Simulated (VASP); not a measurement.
Input of a VASP 6.6.1 run:

The input INCAR:

```
ALGO = Normal
EDIFF = 1E-6
ENCUT = 520
GGA = PE
ISIF = 2
ISMEAR = 0
LASPH = T
LCHARG = F
LREAL = F
LWAVE = F
NBANDS = 23
NELM = 100
PREC = Accurate
SIGMA = 0.025
```

File KPOINTS:

```
k-points
0
Gamma
  12 12 10
```

POSCAR

```
HfN
1.0
    3.8567057347      0.0000000000      0.0000000000
    0.0000000000      3.8567057347      0.0000000000
    0.0000000000      0.0000000000      4.8184718836
Hf N
2 2
Direct
    0.5000000000      0.0000000000      0.1768716561
    0.0000000000      0.5000000000      0.8231283439
    0.0000000000      0.0000000000      0.0000000000
    0.5000000000      0.5000000000      0.0000000000
```

Potentials or basis: VASP PAW PBE potentials, release 64 (Hf_pv, N).

Run with:

```bash
$ cat potpaw_PBE.64/Hf_pv/POTCAR potpaw_PBE.64/N/POTCAR > POTCAR
$ mpirun -np 1 vasp_std > vasp.out
```

**Question.** Estimate the band gap on the k mesh.

**Answer.** Zero (bands 15 and 16 overlap by 2.22 eV).

**Question.** Predict the largest force.

**Answer.** 0.183 eV/Å.

Forces on the atoms (eV/Å):
```
Hf   0.000  0.000 -0.183
Hf   0.000  0.000  0.183
N    0.000  0.000  0.000
N    0.000  0.000  0.000
```

Caveat: spin-orbit coupling is left out, which moves the levels of the heavy elements.

Run time: the PBE single point behind this (4 atoms in its input) took 2.1 min on one MPI rank of Intel Xeon 6975P-C (Granite Rapids). The host was shared with other jobs.
